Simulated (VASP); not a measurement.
A run of VASP 6.6.1 is set up as follows.

INCAR

```
PREC = Accurate ; ENCUT = 500
EDIFF = 1E-6 ; ISMEAR = 0
SIGMA = 0.15 ; LREAL = False
LASPH = True ; NELM = 120
ALGO = Normal ; ISIF = 2
LWAVE = False ; LCHARG = True
GGA = PS ; LELF = True
LVHAR = True ; NBANDS = 11
GGA_COMPAT = False
```

The input KPOINTS:

```
regular mesh
0
Gamma
  14 14 14
```

Contents of POSCAR:

```
Sr
1.0
   -2.6190000000      2.6190000000      2.2310000000
    2.6190000000     -2.6190000000      2.2310000000
    2.6190000000      2.6190000000     -2.2310000000
Sr
1
Direct
    0.0000000000      0.0000000000      0.0000000000
```

Potentials or basis: VASP PAW PBE potentials, release 64 (Sr_sv).

Command:

```bash
$ cat potpaw_PBE.64/Sr_sv/POTCAR > POTCAR
$ mpirun -np 1 vasp_std > vasp.out
```

Task: Estimate the band gap on the k mesh.

Result: Zero (bands 5 and 6 overlap by 0.33 eV).

Task: Estimate the pressure.

Result: -1.5 GPa.

Stress tensor (GPa, compression positive):
```
-1.74  0.00  0.00
 0.00 -1.74  0.00
 0.00  0.00 -1.03
```

Caveat: the cell differs from its parent crystal (strain +0.080 along x and y, -0.080 along z); the PAW data sets were made with another functional, which shifts forces and pressure a little.

Time and hardware: the PBEsol single point behind this took 41 s of wall time on one MPI rank of Intel Xeon 8481C. The host was shared with other jobs, which can slow a run.
